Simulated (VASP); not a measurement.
# Zr2N in VASP: further runs

The runs below take Zr2N through single point, with PBE+D3(BJ).

All numbers are computed with VASP 6.6.1; they aren't measurements. Logs are shortened: lines on timing, memory, paths and dates and some standing lists are left out, and cuts for length are marked.

### 1 The cell of the first run

The cell holds a slab with vacuum, 6 atoms: a = 3.217 Å, b = 3.217 Å, c = 22.491 Å, α = 90.00°, β = 90.00°, γ = 120.00°.

### 2 Single point, PBE+D3(BJ) (layers slid over each other)

INCAR reads:

```
SYSTEM = Zr2N
ALGO = Normal ; DIPOL = 0.5 0.5 0.400
EDIFF = 1E-6 ; ENCUT = 520
GGA = PE ; GGA_COMPAT = .FALSE.
IDIPOL = 3 ; ISIF = 2
ISMEAR = 0 ; IVDW = 12
LASPH = .TRUE. ; LCHARG = .FALSE.
LDIPOL = .TRUE. ; LREAL = .FALSE.
LWAVE = .FALSE. ; NBANDS = 38
NELM = 120 ; NELMDL = -8
PREC = Accurate ; SIGMA = 0.1
```

KPOINTS reads:

```
k-points
0
G
  12 12 1
  0 0 0
```

POSCAR reads:

```
Zr2N
1.0
    3.2174033418      0.0000000000      0.0000000000
   -1.6087016709      2.7863530283      0.0000000000
    0.0000000000      0.0000000000     22.4910054321
Zr N
4 2
Direct
    0.3333333333      0.6666666667      0.3110355710
    0.6666666667      0.3333333333      0.2000799837
    0.0000000000      1.3333333333      0.5998400326
    0.3333333333      1.0000000000      0.4888844454
    0.0000000000      0.0000000000      0.2555577773
   -0.3333333333      0.6666666667      0.5443622390
```

Potentials or basis: VASP PAW PBE potentials, release 64 (Zr_sv, N).

On the command line:

```bash
$ cat potpaw_PBE.64/Zr_sv/POTCAR potpaw_PBE.64/N/POTCAR > POTCAR
$ mpirun -np 1 vasp_std > vasp.out
```

OUTCAR:

```text
SYSTEM = Zr2N
   EDIFF = 1E-6
   ENCUT = 520
   GGA = PE
   ISIF = 2
   ISMEAR = 0
   IVDW = 12
   LASPH = .TRUE.
   LREAL = .FALSE.
   NELM = 120
   NELMDL = -8
   PREC = Accurate
 IVDW          = 12

 ion  position               nearest neighbor table
   1  0.333  0.667  0.311-   5 2.24   5 2.24   5 2.24   2 3.11   2 3.11   2 3.11
   2  0.667  0.333  0.200-   5 2.24   5 2.24   5 2.24   1 3.11   1 3.11   1 3.11
   3  0.000  0.333  0.600-   6 2.24   6 2.24   6 2.24   4 3.11   4 3.11   4 3.11
   4  0.333  0.000  0.489-   6 2.24   6 2.24   6 2.24   3 3.11   3 3.11   3 3.11
   5  0.000  0.000  0.256-   2 2.24   2 2.24   2 2.24   1 2.24   1 2.24   1 2.24
   6  0.667  0.667  0.544-   4 2.24   3 2.24   3 2.24   3 2.24   4 2.24   4 2.24

  LATTYP: Found a hexagonal cell.
 ALAT       =     3.2174033418
 C/A-ratio  =     6.9904214805

  Lattice vectors:

 A1 = (   3.2174033418,   0.0000000000,   0.0000000000)
 A2 = (  -1.6087016709,   2.7863530283,   0.0000000000)
 A3 = (   0.0000000000,   0.0000000000,  22.4910054321)

Analysis of symmetry for initial positions (statically):
=====================================================================
 Subroutine PRICEL returns:
 Original cell was already a primitive cell.

 Routine SETGRP: Setting up the symmetry group for a
 hexagonal supercell.

 Subroutine GETGRP returns: Found  2 space group operations
 (whereof  1 operations were pure point group operations)
 out of a pool of 24 trial point group operations.

The static configuration has the point symmetry C_1 .
 The point group associated with its full space group is S_2 .

Analysis of symmetry for dynamics (positions and initial velocities):
=====================================================================
 Subroutine PRICEL returns:
 Original cell was already a primitive cell.

 Routine SETGRP: Setting up the symmetry group for a
 hexagonal supercell.

 Subroutine GETGRP returns: Found  2 space group operations
 (whereof  1 operations were pure point group operations)
 out of a pool of 24 trial point group operations.

The dynamic configuration has the point symmetry C_1 .
 The point group associated with its full space group is S_2 .

 Subroutine INISYM returns: Found  2 space group operations
 (whereof  1 operations are pure point group operations),
 and found     1 'primitive' translations

----------------------------------------------------------------------------------------

                                     Primitive cell

  volume of cell :     201.6279

  direct lattice vectors                    reciprocal lattice vectors
     3.217403342  0.000000000  0.000000000     0.310809648  0.179446034  0.000000000
    -1.608701671  2.786353028  0.000000000     0.000000000  0.358892068  0.000000000
     0.000000000  0.000000000 22.491005432     0.000000000  0.000000000  0.044462219

  length of vectors
     3.217403342  3.217403342 22.491005432     0.358892068  0.358892068  0.044462219

  position of ions in fractional coordinates (direct lattice)
     0.333333333  0.666666667  0.311035571
     0.666666667  0.333333333  0.200079984
     0.000000000  0.333333333  0.599840033
     0.333333333  0.000000000  0.488884445
     0.000000000  0.000000000  0.255557777
     0.666666667  0.666666667  0.544362239

  ion indices of the primitive-cell ions
   primitive index   ion index
                 1           1
                 2           2
                 3           3
                 4           4
                 5           5
                 6           6

----------------------------------------------------------------------------------------

 KPOINTS: k-points

Automatic generation of k-mesh.
 Grid dimensions read from file:
 generate k-points for:   12   12    1

 Generating k-lattice:

  Cartesian coordinates                     Fractional coordinates (reciprocal lattice)
     0.025900804  0.014953836  0.000000000     0.083333333  0.000000000  0.000000000
     0.000000000  0.029907672  0.000000000     0.000000000  0.083333333  0.000000000
     0.000000000  0.000000000  0.044462219     0.000000000  0.000000000  1.000000000

  Length of vectors
     0.029907672  0.029907672  0.044462219

  Shift w.r.t. Gamma in fractional coordinates (k-lattice)
     0.000000000  0.000000000  0.000000000

 Subroutine IBZKPT returns following result:
 ===========================================

 Found     74 irreducible k-points:

 Following reciprocal coordinates:
            Coordinates               Weight
  0.000000  0.000000  0.000000      1.000000
  0.083333 -0.000000  0.000000      2.000000
  0.000000  0.083333  0.000000      2.000000
 -0.083333  0.083333  0.000000      2.000000
  0.166667 -0.000000  0.000000      2.000000
  0.000000  0.166667  0.000000      2.000000
[... 16 lines left out ...]
  0.166667  0.083333  0.000000      2.000000
 -0.083333  0.250000  0.000000      2.000000
 [... further k-points ...]
   k-points           NKPTS =     74   k-points in BZ     NKDIM =     74   number of bands    NBANDS=     38
   number of dos      NEDOS =    301   number of ions     NIONS =      6
   total plane-waves  NPLWV =  96768
   dimension x,y,z NGX =    24 NGY =   24 NGZ =  168
   dimension x,y,z NGXF=    48 NGYF=   48 NGZF=  336
   ions per type =               4   2
   NGX,Y,Z   is equivalent  to a cutoff of  12.40, 12.40, 12.42 a.u.
   NGXF,Y,Z  is equivalent  to a cutoff of  24.80, 24.80, 24.84 a.u.
 SYSTEM =  Zr2N
   PREC   = accura    normal or accurate (medium, high low for compatibility)
   ISTART =      0    job   : 0-new  1-cont  2-samecut
   ICHARG =      2    charge: 1-file 2-atom 10-const
   ISPIN  =      1    spin polarized calculation?
   LNONCOLLINEAR =      F non collinear calculations
   LSORBIT =      F    spin-orbit coupling
   LASPH  =      T    aspherical Exc in radial PAW
   ENCUT  =  520.0 eV  38.22 Ry    6.18 a.u.   5.98  5.98 41.82*2*pi/ulx,y,z
   NELM   =    120;   NELMIN=  2; NELMDL= -8     # of ELM steps
   EDIFF  = 0.1E-05   stopping-criterion for ELM
   LREAL  =      F    real-space projection
   EDIFFG = 0.1E-04   stopping-criterion for IOM
   NSW    =      0    number of steps for IOM
   IBRION =     -1    ionic relax: 0-MD 1-quasi-New 2-CG
   NFREE  =      0    steps in history (QN), initial steepest desc. (CG)
   ISIF   =      2    stress and relaxation
   ISYM   =      2    0-nonsym 1-usesym 2-fastsym
   POTIM  = 0.5000    time-step for ionic-motion
   TEBEG  =    0.0;   TEEND  =   0.0 temperature during run
   PSTRESS=    0.0 pullay stress
   NELECT =      58.0000    total number of electrons
   NUPDOWN=      -1.0000    fix difference up-down
   EMIN   =  10.00;   EMAX   =-10.00  energy-range for DOS
   EFERMI =   0.00;   METHOD = LEGACY
   ISMEAR =     0;   SIGMA  =   0.10  broadening in eV -4-tet -1-fermi 0-gaus
   EFERMI_NEDOS =   21; number of points for ismear=-14 and -15
   IALGO  =     38    algorithm
   IMIX   =      4    mixing-type and parameters
     AMIX     =   0.40;   BMIX     =  1.00
     AMIX_MAG =   1.60;   BMIX_MAG =  1.00
  volume/ion in A,a.u.               =      33.60       226.78
  Fermi-wavevector in a.u.,A,eV,Ry     =   1.080689  2.042206 15.890085  1.167888
  Thomas-Fermi vector in A             =   2.216686
   LORBIT       =      0    0 simple, 1 ext, 2 COOP (PROOUT), +10 PAW based schemes
   GGA     = PE    functional components
   LHFCALC =     F    Hartree Fock is set to
   AEXX    =    0.0000 exact exchange contribution
   IVDW    =    12    specifies the selected vdW correction
   LEPSILON=     F    determine dielectric tensor
   LRPA    =     F    only Hartree local field effects (RPA)
 non-spin polarized calculation
 Gauss-broadening in eV      SIGMA  =   0.10
  energy-cutoff  :      520.00
  volume of cell :      201.63
 maximum number of plane-waves:      5476
   NGX = 11   NGY = 11   NGZ = 83

 dipolmoment           0.000000      0.000000      0.000079 electrons x Angstroem

 number of electron      58.0000005 magnetization

 dipolmoment           0.000000      0.000000     -0.000007 electrons x Angstroem

 Free energy of the ion-electron system (eV)
  ---------------------------------------------------
  ext. energy  EPLUGINS =         0.00000000
  ---------------------------------------------------
  free energy    TOTEN  =       -54.67264755 eV

  energy without entropy =      -54.63139854  energy(sigma->0) =      -54.65202304

 E-fermi :   2.7083     XC(G=0):  -6.6830

 val. band max:        2.7052111456   @ k =  -0.2500  -0.4167   0.0000
 cond. band min:       2.7145732691   @ k =  -0.0833   0.0833   0.0000
 fundamental gap:      0.0093621235
 Fermi energy:         2.7083384935

 k-point     1 :       0.0000    0.0000    0.0000
  band No.  band energies     occupation
      1     -46.5320      2.00000
      2     -46.5314      2.00000
      3     -46.4046      2.00000
      4     -46.4043      2.00000
      5     -25.1546      2.00000
      6     -25.1452      2.00000
[... 30 lines left out ...]
     37       4.9542      0.00000
     38       4.9618      0.00000

 k-point     2 :       0.0833   -0.0000    0.0000
  band No.  band energies     occupation
      1     -46.5240      2.00000
      2     -46.5234      2.00000
      3     -46.3997      2.00000
      4     -46.3995      2.00000
      5     -25.1395      2.00000
      6     -25.1304      2.00000
[... 30 lines left out ...]
     37       4.8323      0.00000
     38       4.9259      0.00000

 k-point     3 :       0.0000    0.0833    0.0000
  band No.  band energies     occupation
      1     -46.5240      2.00000
      2     -46.5234      2.00000
      3     -46.3997      2.00000
      4     -46.3995      2.00000
      5     -25.1394      2.00000
      6     -25.1304      2.00000
[... 30 lines left out ...]
     37       4.8329      0.00000
[... 781 lines left out ...]
 k-point    23 :       0.1667    0.0833    0.0000
  band No.  band energies     occupation
      1     -46.4822      2.00000
      2     -46.4816      2.00000
      3     -46.3758      2.00000
      4     -46.3756      2.00000
      5     -25.0726      2.00000
      6     -25.0658      2.00000
[... 30 lines left out ...]
     37       4.8109      0.00000
     38       5.5035      0.00000

 k-point    24 :      -0.0833    0.2500    0.0000
  band No.  band energies     occupation
      1     -46.4822      2.00000
      2     -46.4817      2.00000
      3     -46.3758      2.00000
      4     -46.3756      2.00000
      5     -25.0711      2.00000
      6     -25.0654      2.00000
[... 30 lines left out ...]
     37       4.8882      0.00000
     38       5.5122      0.00000

 [... further k-points ...]

------------------------ aborting loop because EDIFF is reached ----------------------------------------

 vacuum level on the upper side and lower side of the slab       (xc-potential included)        -0.276        -0.273

 Edisp (eV)   -1.90519

 E8    (eV) :    -0.9338

  FORCE on cell =-STRESS in cart. coord.  units (eV):
  Direction    XX          YY          ZZ          XY          YZ          ZX
  --------------------------------------------------------------------------------------
  -------------------------------------------------------------------------------------
  Total       0.08446     0.15597    -4.06546    -0.16038     0.11817    -0.09356
  in kB       0.67114     1.23935   -32.30499    -1.27442     0.93902    -0.74349
  external pressure =      -10.13 kB  Pullay stress =        0.00 kB

 VOLUME and BASIS-vectors are now :
 -----------------------------------------------------------------------------
  energy-cutoff  :      520.00
  volume of cell :      201.63
      direct lattice vectors                 reciprocal lattice vectors
     3.217403342  0.000000000  0.000000000     0.310809648  0.179446034  0.000000000
    -1.608701671  2.786353028  0.000000000     0.000000000  0.358892068  0.000000000
     0.000000000  0.000000000 22.491005432     0.000000000  0.000000000  0.044462219

 POSITION                                       TOTAL-FORCE (eV/Angst)
 -----------------------------------------------------------------------------------
     -0.00000      1.85757      6.99550         0.015334     -0.007009      1.196190
      1.60870      0.92878      4.50000        -0.013216     -0.016293     -0.079793
     -0.53623      0.92878     13.49101         0.013216      0.016293      0.079793
      1.07247      0.00000     10.99550        -0.015334      0.007009     -1.196190
      0.00000      0.00000      5.74775         0.023240      0.008677     -0.015182
      1.07247      1.85757     12.24325        -0.023240     -0.008677      0.015182
 -----------------------------------------------------------------------------------
    total drift:                                0.000000      0.000001     -0.000349

  FREE ENERGIE OF THE ION-ELECTRON SYSTEM (eV)
  ---------------------------------------------------
  free  energy   TOTEN  =       -56.5778337644 eV

  energy  without entropy=      -56.5365847535  energy(sigma->0) =      -56.55720926

 vacuum level on the upper side and lower side of the slab         6.932         6.936
```

Run time: 14 min. Hardware: 1 thread of Oxide Virtual Turin-like, shared host; peak memory 0.56 GiB.

What came out:

* Free energy: -56.5778 eV
* Largest force: 1.196 eV/Å
* Band gap on the k mesh: zero (bands 29 and 30 overlap by 0.65 eV)
* Dispersion energy per atom: -0.318 eV

Forces in eV/Å, atoms in the order of the input:
```
Zr   0.015 -0.007  1.196
Zr  -0.013 -0.016 -0.080
Zr   0.013  0.016  0.080
Zr  -0.015  0.007 -1.196
N    0.023  0.009 -0.015
N   -0.023 -0.009  0.015
```

Caveat: the cell differs from its parent crystal (layers slid over each other).

### 3 Single point, PBE+D3(BJ) (layers slid over each other)

INCAR reads:

```
SYSTEM = Zr2N
ALGO = Normal
DIPOL = 0.5 0.5 0.400
EDIFF = 1E-6
ENCUT = 520
GGA = PE
GGA_COMPAT = .FALSE.
IDIPOL = 3
ISIF = 2
ISMEAR = 0
IVDW = 12
LASPH = .TRUE.
LCHARG = .FALSE.
LDIPOL = .TRUE.
LREAL = .FALSE.
LWAVE = .FALSE.
NBANDS = 38
NELM = 120
NELMDL = -8
PREC = Accurate
SIGMA = 0.1
```

KPOINTS is that of step 2.

POSCAR reads:

```
Zr2N
1.0
    3.2174033418      0.0000000000      0.0000000000
   -1.6087016709      2.7863530283      0.0000000000
    0.0000000000      0.0000000000     22.4910054321
Zr N
4 2
Direct
    0.3333333333      0.6666666667      0.3110355710
    0.6666666667      0.3333333333      0.2000799837
    0.0000000000      1.1666666667      0.5998400326
    0.3333333333      0.8333333333      0.4888844454
    0.0000000000      0.0000000000      0.2555577773
   -0.3333333333      0.5000000000      0.5443622390
```

Potentials or basis: VASP PAW PBE potentials, release 64 (Zr_sv, N).

On the command line:

```bash
$ cat potpaw_PBE.64/Zr_sv/POTCAR potpaw_PBE.64/N/POTCAR > POTCAR
$ mpirun -np 1 vasp_std > vasp.out
```

It took 10 min on 1 thread of Oxide Virtual Turin-like, shared host; peak memory 0.55 GiB.

It converged, with:

```
Free energy                : -56.5581 eV
Largest force              : 1.161 eV/Å
Band gap on the k mesh     : zero (bands 29 and 30 overlap by 0.67 eV)
Dispersion energy per atom : -0.318 eV
```

Forces in eV/Å, atoms in the order of the input:
```
Zr   0.014 -0.018  1.161
Zr  -0.002 -0.009 -0.070
Zr   0.002  0.009  0.070
Zr  -0.014  0.018 -1.161
N    0.012 -0.003 -0.058
N   -0.012  0.003  0.058
```

Levels at points of the mesh, in eV from the Fermi level:
| k point | band 26 | band 27 | band 28 | band 29 | band 30 | band 31 | band 32 | band 33 |
| --- | --- | --- | --- | --- | --- | --- | --- | --- |
| (0.00, 0.00, 0.00) | -1.52 | -1.12 | -0.19 | -0.15 | 0.44 | 0.45 | 0.45 | 0.46 |
| (0.50, 0.00, 0.00) | -2.50 | -0.39 | 0.33 | 0.35 | 0.91 | 1.33 | 1.56 | 1.62 |
| (0.00, 0.50, 0.00) | -2.50 | -0.39 | 0.33 | 0.35 | 0.84 | 1.29 | 1.58 | 1.72 |
| (0.50, 0.50, 0.00) | -2.50 | -0.31 | 0.32 | 0.36 | 0.51 | 1.56 | 1.57 | 1.85 |

Caveat: the cell differs from its parent crystal (layers slid over each other).
